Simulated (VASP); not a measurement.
Input of a VASP 6.6.1 run:

Contents of INCAR:

```
PREC = Accurate
ENCUT = 400
EDIFF = 1E-6
ISMEAR = 0
SIGMA = 0.01
LREAL = F
LASPH = T
NELM = 120
ALGO = Normal
ISIF = 2
LWAVE = F
LCHARG = F
LDIPOL = T
IDIPOL = 3
DIPOL = 0.5 0.5 0.333
GGA = PE
NBANDS = 16
GGA_COMPAT = F
NELMDL = -8
```

Contents of KPOINTS:

```
regular mesh
0
Gamma
  6 6 1
```

POSCAR

```
InSb
1.0
    4.6304318400      0.0000000000      0.0000000000
   -2.3152159200      4.0100716039      0.0000000000
    0.0000000000      0.0000000000     24.6000000000
In Sb
1 1
Direct
    0.3333333333      0.6666666667      0.3187163602
    0.6666666667      0.3333333333      0.3479503065
```

Potentials or basis: VASP PAW PBE potentials, release 64 (In_d, Sb).

Run with:

```console
$ cat potpaw_PBE.64/In_d/POTCAR potpaw_PBE.64/Sb/POTCAR > POTCAR
$ mpirun -np 1 vasp_std > vasp.out
```

**Question.** What does it give for the largest force?

**Answer.** 0.165 eV/Å.

**Question.** What does it give for the band gap on the k mesh?

**Answer.** 0.73 eV.

Forces in eV/Å, atoms in the order of the input:
```
In   0.000  0.000 -0.165
Sb   0.000  0.000  0.165
```

Caveat: semilocal functionals underestimate gaps, and a narrow one can read as zero; spin-orbit coupling is left out, which moves the levels of the heavy elements.

Run time: the PBE single point behind this (2 atoms in its input) took 3.1 min of wall time on one MPI rank of Intel Xeon (Emerald Rapids). The host was shared with other jobs, which can slow a run.
